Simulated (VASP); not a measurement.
A run of VASP 6.6.1:

INCAR

```
SYSTEM = BaIn2As2
  PREC = Accurate
  ENCUT = 600
  EDIFF = 1E-6
  ISMEAR = 0
  SIGMA = 0.03
  LREAL = .FALSE.
  LASPH = .TRUE.
  NELM = 80
  ALGO = Normal
  ISIF = 3
  LWAVE = .FALSE.
  LCHARG = .FALSE.
  GGA = PE
  IVDW = 12
  IBRION = 2
  NSW = 90
  EDIFFG = -0.01
```

File KPOINTS:

```
Automatic mesh
0
G
  4 6 2
  0 0 0
```

File POSCAR:

```
BaIn2As2
1.0
   10.2746000000      0.0000000000      0.0000000000
    0.0000000000      4.3005000000      0.0000000000
   -1.2937670400      0.0000000000     13.2687750700
Ba In As
4 8 8
Direct
    0.1856900000      0.5000000000      0.7856800000
    0.8143100000      0.5000000000      0.2143200000
    0.5000000000      0.0000000000      0.0000000000
    0.0000000000      0.0000000000      0.5000000000
    0.2022300000      0.5000000000      0.3326300000
    0.7977700000      0.5000000000      0.6673700000
    0.4123000000      0.5000000000      0.2231200000
    0.5877000000      0.5000000000      0.7768800000
    0.1154900000      0.0000000000      0.0687500000
    0.8845100000      0.0000000000      0.9312500000
    0.3937200000      0.0000000000      0.5581000000
    0.6062800000      0.0000000000      0.4419000000
    0.2336000000      0.5000000000      0.5343200000
    0.7664000000      0.5000000000      0.4656800000
    0.2697000000      0.5000000000      0.0373000000
    0.7303000000      0.5000000000      0.9627000000
    0.0560900000      0.0000000000      0.2635600000
    0.9439100000      0.0000000000      0.7364400000
    0.5720900000      0.0000000000      0.2392300000
    0.4279100000      0.0000000000      0.7607700000
```

Potentials or basis: VASP PAW PBE potentials, release 64 (Ba_sv, In_d, As).

The run is started by

```sh
$ cat potpaw_PBE.64/Ba_sv/POTCAR potpaw_PBE.64/In_d/POTCAR potpaw_PBE.64/As/POTCAR > POTCAR
$ mpirun -np 8 vasp_std > vasp.out
```

Hardware: 8 MPI ranks on Intel(R) Xeon(R) Platinum 8488C (Sapphire Rapids), on a shared host.

Estimate the wall time of this run.

It took 61 min on 8 MPI ranks on Intel(R) Xeon(R) Platinum 8488C (Sapphire Rapids), with other jobs on the host, peak memory 0.53 GiB a rank. Counts: scf iterations 78, k points 24, ion steps 10.
